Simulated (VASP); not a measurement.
# Si3C4 (P1) in VASP: single point with HSE06

Aim: the single point of Si3C4 with HSE06.

Program: VASP 6.6.1. These are calculated values, not measurements. Logs are shortened: lines on timing, memory, paths and dates and some standing lists are left out, and cuts for length are marked.

**1. The cell of the first run**

The typed cell holds 7 atoms: a = 4.360 Å, b = 4.360 Å, c = 4.360 Å, α = 90.00°, β = 90.00°, γ = 90.00°.

**2. Single point, HSE06**

Input file POSCAR:

```
Si3C4
1.0
    4.3600000000      0.0000000000      0.0000000000
    0.0000000000      4.3600000000      0.0000000000
    0.0000000000      0.0000000000      4.3600000000
Si C
3 4
Direct
   -0.0033300000      0.5022300000      0.4999500000
    0.5023100000     -0.0021300000      0.5006400000
    0.5005200000      0.5002500000     -0.0028300000
    0.2472200000      0.2514900000      0.2515900000
    0.2508100000      0.7502400000      0.7538300000
    0.7472500000      0.2497700000      0.7469600000
    0.7507100000      0.7512500000      0.2469800000
```

Input file INCAR.step1:

```
SYSTEM = Si3C4
ALGO = Normal
EDIFF = 1E-5
ENCUT = 520
GGA = PE
GGA_COMPAT = .False.
ISIF = 2
ISMEAR = 0
LASPH = .True.
LCHARG = .False.
LREAL = .False.
LWAVE = .True.
NBANDS = 23
NELM = 120
PREC = Accurate
SIGMA = 0.01
```

Input file INCAR.step2:

```
SYSTEM = Si3C4
ALGO = Normal
EDIFF = 1E-6
ENCUT = 520
GGA = PE
GGA_COMPAT = .False.
HFSCREEN = 0.2079
ISIF = 2
ISMEAR = 0
ISTART = 1
LASPH = .True.
LCHARG = .False.
LHFCALC = .True.
LREAL = .False.
LWAVE = .False.
NBANDS = 23
NELM = 120
PREC = Accurate
PRECFOCK = Normal
SIGMA = 0.01
```

Input file KPOINTS:

```
Automatic mesh
0
Gamma
  1 1 1
  0.25 0.25 0.25
```

Potentials or basis: VASP PAW PBE potentials, release 64 (Si, C).

Run with:

```sh
> cat potpaw_PBE.64/Si/POTCAR potpaw_PBE.64/C/POTCAR > POTCAR
> cp INCAR.step1 INCAR
> mpirun -np 1 vasp_std > vasp.out
> cp INCAR.step2 INCAR
> mpirun -np 1 vasp_std > vasp.out
```

OUTCAR:

```text
SYSTEM = Si3C4
   EDIFF = 1E-6
   ENCUT = 520
   GGA = PE
   HFSCREEN = 0.2079
   ISIF = 2
   ISMEAR = 0
   ISTART = 1
   LASPH = .True.
   LHFCALC = .True.
   LREAL = .False.
   NELM = 120
   PREC = Accurate
   PRECFOCK = Normal

 ion  position               nearest neighbor table
   1  0.997  0.502  0.500-   7 1.88   6 1.89   4 1.89   5 1.90   2 3.05   3 3.06   2 3.08   3 3.08
                             3 3.09   2 3.09   3 3.10   2 3.11
   2  0.502  0.998  0.501-   6 1.87   7 1.88   5 1.89   4 1.91   1 3.05   3 3.06   1 3.08   3 3.08
                             3 3.09   1 3.09   3 3.10   1 3.11
   3  0.501  0.500  0.997-   5 1.87   6 1.88   7 1.89   4 1.90   1 3.06   2 3.06   2 3.08   1 3.08
                             1 3.09   2 3.09   2 3.10   1 3.10
   4  0.247  0.251  0.252-   1 1.89   3 1.90   2 1.91
   5  0.251  0.750  0.754-   3 1.87   2 1.89   1 1.90
   6  0.747  0.250  0.747-   2 1.87   3 1.88   1 1.89
   7  0.751  0.751  0.247-   1 1.88   2 1.88   3 1.89

  LATTYP: Found a simple cubic cell.
 ALAT       =     4.3600000000

  Lattice vectors:

 A1 = (   4.3600000000,   0.0000000000,   0.0000000000)
 A2 = (   0.0000000000,   4.3600000000,   0.0000000000)
 A3 = (   0.0000000000,   0.0000000000,   4.3600000000)

Analysis of symmetry for initial positions (statically):
=====================================================================
 Subroutine PRICEL returns:
 Original cell was already a primitive cell.

 Routine SETGRP: Setting up the symmetry group for a
 simple cubic supercell.

 Subroutine GETGRP returns: Found  1 space group operations
 (whereof  1 operations were pure point group operations)
 out of a pool of 48 trial point group operations.

The static configuration has the point symmetry C_1 .

Analysis of symmetry for dynamics (positions and initial velocities):
=====================================================================
 Subroutine PRICEL returns:
 Original cell was already a primitive cell.

 Routine SETGRP: Setting up the symmetry group for a
 simple cubic supercell.

 Subroutine GETGRP returns: Found  1 space group operations
 (whereof  1 operations were pure point group operations)
 out of a pool of 48 trial point group operations.

The dynamic configuration has the point symmetry C_1 .

 Subroutine INISYM returns: Found  1 space group operations
 (whereof  1 operations are pure point group operations),
 and found     1 'primitive' translations

[... 95 lines left out ...]
   NUPDOWN=      -1.0000    fix difference up-down
   EMIN   =  10.00;   EMAX   =-10.00  energy-range for DOS
   EFERMI =   0.00;   METHOD = LEGACY
   ISMEAR =     0;   SIGMA  =   0.01  broadening in eV -4-tet -1-fermi 0-gaus
   EFERMI_NEDOS =   21; number of points for ismear=-14 and -15
   IALGO  =     38    algorithm
   IMIX   =      1    mixing-type and parameters
     AMIX     =   0.40;   BMIX     =  1.00
     AMIX_MAG =   1.60;   BMIX_MAG =  1.00
  volume/ion in A,a.u.               =      11.84        79.90
  Fermi-wavevector in a.u.,A,eV,Ry     =   1.140182  2.154632 17.687792  1.300016
  Thomas-Fermi vector in A             =   2.276885
   LORBIT       =      0    0 simple, 1 ext, 2 COOP (PROOUT), +10 PAW based schemes
   GGA     = PE    functional components
   LHFCALC =     T    Hartree Fock is set to
   PRECFOCK=normal    Normal, Fast or Accurate (Low or Medium for compatibility)
   ENCUT4O =  -1.0   cutoff for four orbital integrals eV
   NKREDX  =     1    reduce k-point grid by
   NKREDY  =     1    reduce k-point grid by
   NKREDZ  =     1    reduce k-point grid by
   AEXX    =    0.2500 exact exchange contribution
   HFSCREEN=    0.2079 screening length (either q_TF or 0.3 A-1)
   HFSCREENC=   0.2079 screening length for correlation (either q_TF or 0.3 A-1)
   ENCUTFOCK=  -1.0 apply spherical cutoff to Coloumb kernel
   IVDW    =     0    specifies the selected vdW correction
   LEPSILON=     F    determine dielectric tensor
   LRPA    =     F    only Hartree local field effects (RPA)
 non-spin polarized calculation
 Gauss-broadening in eV      SIGMA  =   0.01
  energy-cutoff  :      520.00
  volume of cell :       82.88
 maximum number of plane-waves:      2238
  NGX = 28; NGY = 28; NGZ = 28

 number of electron      28.0000004 magnetization

 Free energy of the ion-electron system (eV)
  ---------------------------------------------------
  ext. energy  EPLUGINS =         0.00000000
  ---------------------------------------------------
  free energy    TOTEN  =       -55.38669284 eV

  energy without entropy =      -55.38669284  energy(sigma->0) =      -55.38669284

 E-fermi :   4.6816     XC(G=0):  -8.7878

 val. band max:        4.5782498760   @ k =   0.2500   0.2500   0.2500
 cond. band min:       6.8748498738   @ k =   0.2500   0.2500   0.2500
 fundamental gap:      2.2965999978
 Fermi energy:         4.6815505792

 k-point     1 :       0.2500    0.2500    0.2500
  band No.  band energies     occupation
      1      -9.9382      2.00000
      2      -7.2463      2.00000
      3      -7.2070      2.00000
      4      -6.4452      2.00000
      5      -2.0744      2.00000
      6      -2.0290      2.00000
[... 93 lines left out ...]
     22      15.1041      0.00000
     23      16.0052      0.00000

------------------------ aborting loop because EDIFF is reached ----------------------------------------

  FORCE on cell =-STRESS in cart. coord.  units (eV):
  Direction    XX          YY          ZZ          XY          YZ          ZX
  --------------------------------------------------------------------------------------
  -------------------------------------------------------------------------------------
  Total       -5.0099658     -4.9975141     -5.0740423     -0.3882576     -0.0318116      0.1733381
  in kB      -96.8469334    -96.6062321    -98.0855869     -7.5053526     -0.6149460      3.3507733
  external PRESSURE =     -97.1795841 kB  Pullay stress =       0.0000000 kB

 VOLUME and BASIS-vectors are now :
 -----------------------------------------------------------------------------
  energy-cutoff  :      520.00
  volume of cell :       82.88
      direct lattice vectors                 reciprocal lattice vectors
     4.360000000  0.000000000  0.000000000     0.229357798  0.000000000  0.000000000
     0.000000000  4.360000000  0.000000000     0.000000000  0.229357798  0.000000000
     0.000000000  0.000000000  4.360000000     0.000000000  0.000000000  0.229357798

 POSITION                                       TOTAL-FORCE (eV/Angst)
 -----------------------------------------------------------------------------------
      4.34548      2.18972      2.17978         0.315901     -0.018780      0.069036
      2.19007      4.35071      2.18279        -0.416767      0.158815     -0.213909
      2.18227      2.18109      4.34766        -0.103635     -0.180766      0.413218
      1.07788      1.09650      1.09693         1.465333      1.004881      1.089808
      1.09353      3.27105      3.28670         0.851206     -1.086869     -1.518522
      3.25801      1.08900      3.25675        -0.991600      1.252299     -0.974550
      3.27310      3.27545      1.07683        -1.120438     -1.129580      1.134919
 -----------------------------------------------------------------------------------
    total drift:                                0.000068     -0.000047      0.000011

  FREE ENERGIE OF THE ION-ELECTRON SYSTEM (eV)
  ---------------------------------------------------
  free  energy   TOTEN  =       -55.3866928436 eV

  energy  without entropy=      -55.3866928436  energy(sigma->0) =      -55.38669284
```

OUTCAR.step1:

```text
SYSTEM = Si3C4
   EDIFF = 1E-5
   ENCUT = 520
   GGA = PE
   ISIF = 2
[... 325 lines left out ...]
      1.07788      1.09650      1.09693         1.292173      0.866097      0.942848
      1.09353      3.27105      3.28670         0.711801     -0.937778     -1.353643
      3.25801      1.08900      3.25675        -0.848324      1.092193     -0.837348
      3.27310      3.27545      1.07683        -0.982194     -0.984212      0.980908
 -----------------------------------------------------------------------------------
    total drift:                               -0.000093      0.000073     -0.000104

  FREE ENERGIE OF THE ION-ELECTRON SYSTEM (eV)
  ---------------------------------------------------
  free  energy   TOTEN  =       -47.8482547975 eV

  energy  without entropy=      -47.8482547975  energy(sigma->0) =      -47.84825480
```

Wall time 1.7 min (1 thread of Intel Xeon (Emerald Rapids), shared host); peak memory 0.29 GiB.

Results:

| Item | Value |
| --- | --- |
| Free energy | -55.3867 eV |
| Pressure | -9.7 GPa |
| Largest force | 2.084 eV/Å |
| Band gap on the k mesh | 2.30 eV |

Forces on the atoms (eV/Å):
```
Si   0.316 -0.019  0.069
Si  -0.417  0.159 -0.214
Si  -0.104 -0.181  0.413
C    1.465  1.005  1.090
C    0.851 -1.087 -1.519
C   -0.992  1.252 -0.975
C   -1.120 -1.130  1.135
```

Levels at points of the mesh, in eV from the valence-band top:
| k point | band 11 | band 12 | band 13 | band 14 | band 15 | band 16 | band 17 | band 18 |
| --- | --- | --- | --- | --- | --- | --- | --- | --- |
| (0.25, 0.25, 0.25) | -2.02 | -1.01 | -0.95 | 0.00 | 2.30 | 2.31 | 6.53 | 6.57 |

Caveat: the k points lie up to 0.72 Å⁻¹ apart; the PAW data sets were made with another functional, which shifts forces and pressure a little; a shifted mesh leaves out Γ, where band edges can lie.
